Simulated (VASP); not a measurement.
# Ge (P-1) in VASP: single point with LDA

Aim: the single point of Ge with LDA.

Program: VASP 6.6.1. These are calculated values, not measurements. Logs are shortened: lines on timing, memory, paths and dates and some standing lists are left out, and cuts for length are marked.

### 1 The cell of the first run

The typed cell holds 2 atoms: a = 3.768 Å, b = 3.878 Å, c = 3.966 Å, α = 100.81°, β = 93.48°, γ = 136.23°.

### 2 Single point, LDA (atoms moved at random and the cell strained at random)

INCAR

```
ALGO     = Normal         # electronic algorithm
EDIFF    = 1E-6           # SCF threshold, eV
ENCUT    = 520            # plane-wave cutoff, eV
GGA      = CA             # functional
ISIF     = 2              # what is computed and relaxed
ISMEAR   = 0              # smearing method
LASPH    = True           # aspherical terms in the spheres
LCHARG   = False          # write CHGCAR
LREAL    = False          # projectors in reciprocal space
LWAVE    = False          # write WAVECAR
NBANDS   = 21             # bands
NELM     = 100            # most SCF steps
PREC     = Accurate       # precision mode
SIGMA    = 0.15           # smearing width, eV
```

KPOINTS

```
k-points
0
Gamma
  14 14 14
```

POSCAR

```
Ge
1.0
   -2.3964421812      2.5751326368      1.3490186929
    2.4651482443     -2.5898194720      1.5021167695
    2.5315959788      2.7249732696     -1.3759817348
Ge
2
Direct
    0.2501471658      0.7515947243      0.4954039112
    0.4998528342      0.4984052757      0.0045960888
```

Potentials or basis: VASP PAW LDA potentials, release 64 (Ge_d).

Command:

```bash
cat potpaw_LDA.64/Ge_d/POTCAR > POTCAR
mpirun -np 1 vasp_std > vasp.out
```

OUTCAR:

```text
EDIFF = 1E-6
   ENCUT = 520
   GGA = CA
   ISIF = 2
   ISMEAR = 0
   LASPH = True
   LREAL = False
   NELM = 100
   PREC = Accurate

 ion  position               nearest neighbor table
   1  0.250  0.752  0.495-   2 2.55   2 2.64   2 2.71   2 2.79
   2  0.500  0.498  0.005-   1 2.55   1 2.64   1 2.71   1 2.79

  LATTYP: Found a triclinic cell.
 ALAT       =     3.9658269320
 B/A-ratio  =     1.4138654804
 C/A-ratio  =     1.4818740898
 COS(alpha) =     0.0066888515
 COS(beta)  =     0.3885283629
 COS(gamma) =     0.8776815801

  Lattice vectors:

 A1 = (  -2.5315959788,  -2.7249732696,   1.3759817348)
 A2 = (  -2.4628899157,  -2.7396601048,   4.2271171972)
 A3 = (  -5.0654502862,  -0.1204669624,  -2.9772704971)

Analysis of symmetry for initial positions (statically):
=====================================================================
 Subroutine PRICEL returns:
 Original cell was already a primitive cell.

 Routine SETGRP: Setting up the symmetry group for a
 triclinic supercell.

 Subroutine GETGRP returns: Found  2 space group operations
 (whereof  1 operations were pure point group operations)
 out of a pool of  2 trial point group operations.

The static configuration has the point symmetry C_1 .
 The point group associated with its full space group is S_2 .

Analysis of symmetry for dynamics (positions and initial velocities):
=====================================================================
 Subroutine PRICEL returns:
 Original cell was already a primitive cell.

 Routine SETGRP: Setting up the symmetry group for a
 triclinic supercell.

 Subroutine GETGRP returns: Found  2 space group operations
 (whereof  1 operations were pure point group operations)
 out of a pool of  2 trial point group operations.

The dynamic configuration has the point symmetry C_1 .
 The point group associated with its full space group is S_2 .

 Subroutine INISYM returns: Found  2 space group operations
 (whereof  1 operations are pure point group operations),
 and found     1 'primitive' translations

----------------------------------------------------------------------------------------

                                     Primitive cell

  volume of cell :      37.7035

  direct lattice vectors                    reciprocal lattice vectors
    -2.396442181  2.575132637  1.349018693    -0.014048680  0.190824737  0.352058979
     2.465148244 -2.589819472  1.502116769     0.191477823 -0.003121985  0.346107182
     2.531595979  2.724973270 -1.375981735     0.195257038  0.183677257 -0.003759101

  length of vectors
     3.767505097  3.878205197  3.965826932     0.400695608  0.395554908  0.268098445

  position of ions in fractional coordinates (direct lattice)
     0.250147166  0.751594724  0.495403911
     0.499852834  0.498405276  0.004596089

  ion indices of the primitive-cell ions
   primitive index   ion index
                 1           1
                 2           2

----------------------------------------------------------------------------------------

 KPOINTS: k-points

Automatic generation of k-mesh.
 Grid dimensions read from file:
 generate k-points for:   14   14   14

 Generating k-lattice:

  Cartesian coordinates                     Fractional coordinates (reciprocal lattice)
    -0.001003477  0.013630338  0.025147070     0.071428571  0.000000000 -0.000000000
     0.013676987 -0.000222999  0.024721942    -0.000000000  0.071428571  0.000000000
     0.013946931  0.013119804 -0.000268507    -0.000000000 -0.000000000  0.071428571

  Length of vectors
     0.028621115  0.028253922  0.019149889

  Shift w.r.t. Gamma in fractional coordinates (k-lattice)
     0.000000000  0.000000000  0.000000000

 Subroutine IBZKPT returns following result:
 ===========================================

 Found   1376 irreducible k-points:

 Following reciprocal coordinates:
            Coordinates               Weight
  0.000000  0.000000  0.000000      1.000000
  0.071429  0.000000  0.000000      2.000000
  0.142857  0.000000  0.000000      2.000000
  0.214286 -0.000000  0.000000      2.000000
  0.285714  0.000000  0.000000      2.000000
  0.357143  0.000000  0.000000      2.000000
[... 16 lines left out ...]
  0.000000  0.142857  0.000000      2.000000
  0.071429  0.142857  0.000000      2.000000
 [... further k-points ...]
   k-points           NKPTS =   1376   k-points in BZ     NKDIM =   1376   number of bands    NBANDS=     21
   number of dos      NEDOS =    301   number of ions     NIONS =      2
   total plane-waves  NPLWV =  25200
   dimension x,y,z NGX =    28 NGY =   30 NGZ =   30
   dimension x,y,z NGXF=    56 NGYF=   60 NGZF=   60
   ions per type =               2
   NGX,Y,Z   is equivalent  to a cutoff of  12.36, 12.86, 12.58 a.u.
   NGXF,Y,Z  is equivalent  to a cutoff of  24.71, 25.72, 25.15 a.u.
 SYSTEM =  unknown system
   PREC   = accura    normal or accurate (medium, high low for compatibility)
   ISTART =      0    job   : 0-new  1-cont  2-samecut
   ICHARG =      2    charge: 1-file 2-atom 10-const
   ISPIN  =      1    spin polarized calculation?
   LNONCOLLINEAR =      F non collinear calculations
   LSORBIT =      F    spin-orbit coupling
   LASPH  =      T    aspherical Exc in radial PAW
   ENCUT  =  520.0 eV  38.22 Ry    6.18 a.u.   7.01  7.21  7.37*2*pi/ulx,y,z
   NELM   =    100;   NELMIN=  2; NELMDL= -5     # of ELM steps
   EDIFF  = 0.1E-05   stopping-criterion for ELM
   LREAL  =      F    real-space projection
   EDIFFG = 0.1E-04   stopping-criterion for IOM
   NSW    =      0    number of steps for IOM
   IBRION =     -1    ionic relax: 0-MD 1-quasi-New 2-CG
   NFREE  =      0    steps in history (QN), initial steepest desc. (CG)
   ISIF   =      2    stress and relaxation
   ISYM   =      2    0-nonsym 1-usesym 2-fastsym
   POTIM  = 0.5000    time-step for ionic-motion
   TEBEG  =    0.0;   TEEND  =   0.0 temperature during run
   PSTRESS=    0.0 pullay stress
   NELECT =      28.0000    total number of electrons
   NUPDOWN=      -1.0000    fix difference up-down
   EMIN   =  10.00;   EMAX   =-10.00  energy-range for DOS
   EFERMI =   0.00;   METHOD = LEGACY
   ISMEAR =     0;   SIGMA  =   0.15  broadening in eV -4-tet -1-fermi 0-gaus
   EFERMI_NEDOS =   21; number of points for ismear=-14 and -15
   IALGO  =     38    algorithm
   IMIX   =      4    mixing-type and parameters
     AMIX     =   0.40;   BMIX     =  1.00
     AMIX_MAG =   1.60;   BMIX_MAG =  1.00
  volume/ion in A,a.u.               =      18.85       127.22
  Fermi-wavevector in a.u.,A,eV,Ry     =   1.482520  2.801556 29.903763  2.197865
  Thomas-Fermi vector in A             =   2.596296
   LORBIT       =      0    0 simple, 1 ext, 2 COOP (PROOUT), +10 PAW based schemes
   GGA     = CA    functional components
   LHFCALC =     F    Hartree Fock is set to
   AEXX    =    0.0000 exact exchange contribution
   IVDW    =     0    specifies the selected vdW correction
   LEPSILON=     F    determine dielectric tensor
   LRPA    =     F    only Hartree local field effects (RPA)
 non-spin polarized calculation
 Gauss-broadening in eV      SIGMA  =   0.15
  energy-cutoff  :      520.00
  volume of cell :       37.70
 maximum number of plane-waves:      1033
   NGX = 13   NGY = 15   NGZ = 15

 number of electron      28.0000015 magnetization

 Free energy of the ion-electron system (eV)
  ---------------------------------------------------
  ext. energy  EPLUGINS =         0.00000000
  ---------------------------------------------------
  free energy    TOTEN  =        -9.94324405 eV

  energy without entropy =       -9.93353332  energy(sigma->0) =       -9.93838868

 E-fermi :   6.2911     XC(G=0): -11.5141

 val. band max:        6.2902103122   @ k =  -0.0000   0.2857   0.4286
 cond. band min:       6.2924366199   @ k =   0.0714   0.3571   0.5000
 fundamental gap:      0.0022263077
 Fermi energy:         6.2910510562

 k-point     1 :       0.0000    0.0000    0.0000
  band No.  band energies     occupation
      1     -18.5094      2.00000
      2     -18.4429      2.00000
      3     -18.4279      2.00000
      4     -18.4107      2.00000
      5     -18.3265      2.00000
      6     -18.3243      2.00000
[... 13 lines left out ...]
     20      17.4849      0.00000
     21      19.0065      0.00000

 k-point     2 :       0.0714    0.0000    0.0000
  band No.  band energies     occupation
      1     -18.5076      2.00000
      2     -18.4372      2.00000
      3     -18.4254      2.00000
      4     -18.4038      2.00000
      5     -18.3322      2.00000
      6     -18.3303      2.00000
[... 13 lines left out ...]
     20      17.6374      0.00000
     21      18.7853      0.00000

 k-point     3 :       0.1429    0.0000    0.0000
  band No.  band energies     occupation
      1     -18.5022      2.00000
      2     -18.4215      2.00000
      3     -18.4185      2.00000
      4     -18.3867      2.00000
      5     -18.3441      2.00000
      6     -18.3362      2.00000
[... 13 lines left out ...]
     20      16.3722      0.00000
     21      18.0838      0.00000

 k-point     4 :       0.2143   -0.0000    0.0000
  band No.  band energies     occupation
      1     -18.4935      2.00000
      2     -18.4092      2.00000
      3     -18.4021      2.00000
      4     -18.3727      2.00000
      5     -18.3578      2.00000
      6     -18.3328      2.00000
[... 13 lines left out ...]
     20      15.1040      0.00000
     21      17.9773      0.00000

 k-point     5 :       0.2857    0.0000    0.0000
  band No.  band energies     occupation
      1     -18.4831      2.00000
      2     -18.4015      2.00000
      3     -18.3905      2.00000
      4     -18.3725      2.00000
      5     -18.3678      2.00000
      6     -18.3340      2.00000
[... 13 lines left out ...]
     20      14.2736      0.00000
     21      18.4347      0.00000

 k-point     6 :       0.3571    0.0000    0.0000
  band No.  band energies     occupation
      1     -18.4733      2.00000
      2     -18.4024      2.00000
      3     -18.3891      2.00000
      4     -18.3811      2.00000
      5     -18.3677      2.00000
      6     -18.3400      2.00000
[... 13 lines left out ...]
     20      15.2832      0.00000
     21      19.1297      0.00000

 k-point     7 :       0.4286   -0.0000    0.0000
  band No.  band energies     occupation
      1     -18.4661      2.00000
      2     -18.4079      2.00000
      3     -18.3935      2.00000
      4     -18.3869      2.00000
      5     -18.3618      2.00000
      6     -18.3446      2.00000
[... 13 lines left out ...]
     20      17.0539      0.00000
     21      18.7405      0.00000
[... 291 lines left out ...]
      1     -18.4964      2.00000
      2     -18.4226      2.00000
      3     -18.4123      2.00000
      4     -18.3925      2.00000
      5     -18.3469      2.00000
      6     -18.3314      2.00000
[... 13 lines left out ...]
     20      16.6809      0.00000
     21      17.5601      0.00000

 k-point    21 :      -0.1429    0.0714    0.0000
  band No.  band energies     occupation
      1     -18.5035      2.00000
      2     -18.4376      2.00000
      3     -18.4209      2.00000
      4     -18.4068      2.00000
      5     -18.3363      2.00000
      6     -18.3282      2.00000
[... 13 lines left out ...]
     20      17.9028      0.00000
     21      18.7876      0.00000

 k-point    22 :      -0.0714    0.0714   -0.0000
  band No.  band energies     occupation
      1     -18.5072      2.00000
      2     -18.4434      2.00000
      3     -18.4256      2.00000
      4     -18.4124      2.00000
      5     -18.3291      2.00000
      6     -18.3245      2.00000
[... 13 lines left out ...]
     20      17.8434      0.00000
     21      18.6973      0.00000

 k-point    23 :       0.0000    0.1429    0.0000
  band No.  band energies     occupation
      1     -18.5018      2.00000
      2     -18.4245      2.00000
      3     -18.4186      2.00000
      4     -18.3899      2.00000
      5     -18.3388      2.00000
      6     -18.3286      2.00000
[... 13 lines left out ...]
     20      17.0025      0.00000
     21      17.3560      0.00000

 k-point    24 :       0.0714    0.1429    0.0000
  band No.  band energies     occupation
      1     -18.4978      2.00000
      2     -18.4130      2.00000
      3     -18.4039      2.00000
      4     -18.3685      2.00000
      5     -18.3505      2.00000
      6     -18.3397      2.00000
[... 13 lines left out ...]
     20      15.7564      0.00000
     21      16.8580      0.00000

 [... further k-points ...]

------------------------ aborting loop because EDIFF is reached ----------------------------------------

  FORCE on cell =-STRESS in cart. coord.  units (eV):
  Direction    XX          YY          ZZ          XY          YZ          ZX
  --------------------------------------------------------------------------------------
  -------------------------------------------------------------------------------------
  Total        0.4287154     -1.7215860     -0.8574659     -0.5796553      0.1168555     -0.5686298
  in kB       18.2179102    -73.1573834    -36.4373092    -24.6319745      4.9656778    -24.1634545
  external PRESSURE =     -30.4589274 kB  Pullay stress =       0.0000000 kB

 VOLUME and BASIS-vectors are now :
 -----------------------------------------------------------------------------
  energy-cutoff  :      520.00
  volume of cell :       37.70
      direct lattice vectors                 reciprocal lattice vectors
    -2.396442181  2.575132637  1.349018693    -0.014048680  0.190824737  0.352058979
     2.465148244 -2.589819472  1.502116769     0.191477823 -0.003121985  0.346107182
     2.531595979  2.724973270 -1.375981735     0.195257038  0.183677257 -0.003759101

 POSITION                                       TOTAL-FORCE (eV/Angst)
 -----------------------------------------------------------------------------------
      2.50749      0.04763      0.78477         0.226516      0.056594     -0.170819
      0.04241      0.00893      1.41665        -0.226516     -0.056594      0.170819
 -----------------------------------------------------------------------------------
    total drift:                               -0.000000      0.000000      0.000000

  FREE ENERGIE OF THE ION-ELECTRON SYSTEM (eV)
  ---------------------------------------------------
  free  energy   TOTEN  =        -9.9432440476 eV

  energy  without entropy=       -9.9335333206  energy(sigma->0) =       -9.93838868
```

Wall time 11 min (1 thread of Intel Xeon 8259CL, shared host); peak memory 0.84 GiB.

What came out:

```
Free energy            : -9.9432 eV
Pressure               : -3.0 GPa
Largest force          : 0.289 eV/Å
Band gap on the k mesh : zero (bands 14 and 15 overlap by 5.61 eV)
```

Forces in eV/Å, atoms in the order of the input:
```
Ge   0.227  0.057 -0.171
Ge  -0.227 -0.057  0.171
```

Stress tensor (GPa, compression positive):
```
 1.82 -2.46 -2.42
-2.46 -7.32  0.50
-2.42  0.50 -3.64
```

Caveat: the cell differs from its parent crystal (atoms moved at random and the cell strained at random); the stress differs along the axes, from -7 to 2 GPa.
